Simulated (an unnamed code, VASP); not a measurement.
**GePt in VASP and in the unnamed code**

```
Ge Pt
1.0
     5.81434    0.00000    0.00000
     0.00000    3.73538    0.00000
     0.00000    0.00000    6.24681
Ge Pt
4 4
Direct
  0.19103 0.25000 0.58721
  0.30897 0.75000 0.08721
  0.80897 0.75000 0.41279
  0.69103 0.25000 0.91279
  0.49740 0.25000 0.30424
  0.00260 0.75000 0.80424
  0.50260 0.75000 0.69576
  0.99740 0.25000 0.19576
```

Alike in both runs: task relaxation of cell and atoms; functional PBE; k mesh 6 × 8 × 6; occupations gaussian, width 0.1 eV; no spin polarisation.

|  | VASP | unnamed code |
| --- | --- | --- |
| version | VASP 6.6.1 | unnamed code |
| potentials or method | VASP PAW PBE potentials, release 64 (Ge_d, Pt) | scalar-relativistic, plane waves, PAW |
| plane-wave cutoff (eV) | 600 | 420 |
| valence electrons in the cell | 96 | 128 |

```csv
,VASP,unnamed code,unnamed code less VASP
"gap on the k mesh at the Fermi level, each at its own relaxed structure (eV)",none,none,-
relaxed volume (Å³/atom),16.88,16.88,-0.004
relaxed length of the cell vector where the two differ most in proportion (Å),3.751,3.752,+0.0010
```

A gap of «none» marks a metal or a gap that the smearing closes. VASP's potentials hold 96 valence electrons a cell and the unnamed code's 128, so a difference there can come from the potentials and not from the codes.

Neither program's run includes spin-orbit coupling.

Time and hardware:

- unnamed code: 74 s of wall time on 1 thread of an AMD EPYC 9R45 (Zen 5), started by `dft run input.yaml --threads 1 --pin off --max-ram 2560MiB --backend cpu --events-out ev --progress --plain --runs-dir out`.

Each time is that of a single run on a host shared with other jobs, which can slow it. The unnamed code's time covers its whole relaxation, of 6 steps. The unnamed code was a development build. These times show the scale of the cost.
